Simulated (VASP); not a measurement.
Set up this calculation in VASP 6.6.1, as the native input.

```
Task                   : single point
Functional             : LDA
Potentials or basis    : VASP PAW LDA potentials, release 64 (Ga_d, P, In_d)
Cutoff                 : 500 eV
k mesh                 : 4 × 4 × 2
Occupations            : gaussian, width 0.01 eV
Spin                   : no spin polarisation
Dipole correction      : no
Further INCAR settings : ALGO = Normal; EDIFF = 1e-06; NBANDS = 26
```

The structure of InGaP2 lies in POSCAR:

```
InGaP2
1.0
    4.0043302172      0.0000000000      0.0000000000
    0.0000000000      4.0043302172      0.0000000000
    0.0000000000      0.0000000000      5.7125965217
Ga P In
1 2 1
Direct
    0.0000000000      0.0000000000      0.0000000000
    0.0000000000      0.5000000000      0.2286480192
    0.5000000000      0.0000000000      0.7713519808
    0.5000000000      0.5000000000      0.5000000000
```

The input as run:

INCAR

```
SYSTEM = InGaP2
  PREC = Accurate
  ENCUT = 500
  EDIFF = 1E-6
  ISMEAR = 0
  SIGMA = 0.01
  LREAL = .False.
  LASPH = .True.
  NELM = 120
  ALGO = Normal
  ISIF = 2
  LWAVE = .False.
  LCHARG = .False.
  NBANDS = 26
  GGA_COMPAT = .False.
```

KPOINTS

```
regular mesh
0
Gamma
  4 4 2
  0 0 0
```

Potentials or basis: VASP PAW LDA potentials, release 64 (Ga_d, P, In_d).

The run is started by

```bash
$ cat potpaw_LDA.64/Ga_d/POTCAR potpaw_LDA.64/P/POTCAR potpaw_LDA.64/In_d/POTCAR > POTCAR
$ mpirun -np 1 vasp_std > vasp.out
```

Results of the run:

The pressure is -2.7 GPa, the largest force is 0.012 eV/Å and the band gap on the k mesh is 0.72 eV.

Caveat: the k points lie up to 0.55 Å⁻¹ apart; semilocal functionals underestimate gaps, and a narrow one can read as zero; spin-orbit coupling is left out, which moves the levels of the heavy elements.

Wall time 24 s on 1 thread of Intel Xeon 8481C, with other jobs on the host, peak memory 0.17 GiB.
